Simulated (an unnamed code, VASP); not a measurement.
**CdS3 in VASP and in the unnamed code**

```
CELL_PARAMETERS angstrom
0.00000 3.65374 3.65374
3.65374 0.00000 3.65374
3.65374 3.65374 0.00000
ATOMIC_POSITIONS crystal
Cd 0.00000 0.00000 0.00000
S 0.25000 0.25000 0.25000
S 0.75000 0.75000 0.75000
S 0.50000 0.50000 0.50000
```

Change from the starting cell: species swapped into the CdIn3 type (Fm-3m, No. 225).

Alike in both runs: task relaxation of cell and atoms; functional PBE; k mesh 4 × 4 × 4; occupations gaussian, width 0.1 eV; no spin polarisation.

```csv
,VASP,unnamed code
version,VASP 6.6.1,unnamed code
potentials or method,"VASP PAW PBE potentials, release 64 (Cd, S), cutoff 500 eV","scalar-relativistic, plane waves, PAW"
valence electrons in the cell,30,38
```

```tsv
	VASP	unnamed code	unnamed code less VASP
gap on the k mesh at the Fermi level, each at its own relaxed structure (eV)	none	none	-
relaxed volume (Å³/atom)	17.98	17.93	-0.055
relaxed cell length with the largest relative difference (Å)	4.668	4.663	-0.0047
```

A gap of «none» marks a metal or a gap that the smearing closes. VASP's potentials hold 30 valence electrons a cell and the unnamed code's 38, so a difference there can come from the potentials and not from the codes.

The k mesh is coarse, so the values compare programs but aren't converged. Noted on VASP's run: the volume moved by over 15 %.

Cost of the runs:

- unnamed code: 10 s of wall time on 1 thread of an Arm Neoverse N1, started by `dft run input.yaml --threads 1 --pin off --max-ram 2560MiB --backend cpu --events-out ev --progress --plain --runs-dir out`.

Each run was timed once on a shared host, so it is rough. The unnamed code's time covers its whole relaxation, of 4 steps. The unnamed code was a development build. These times show the scale of the cost.
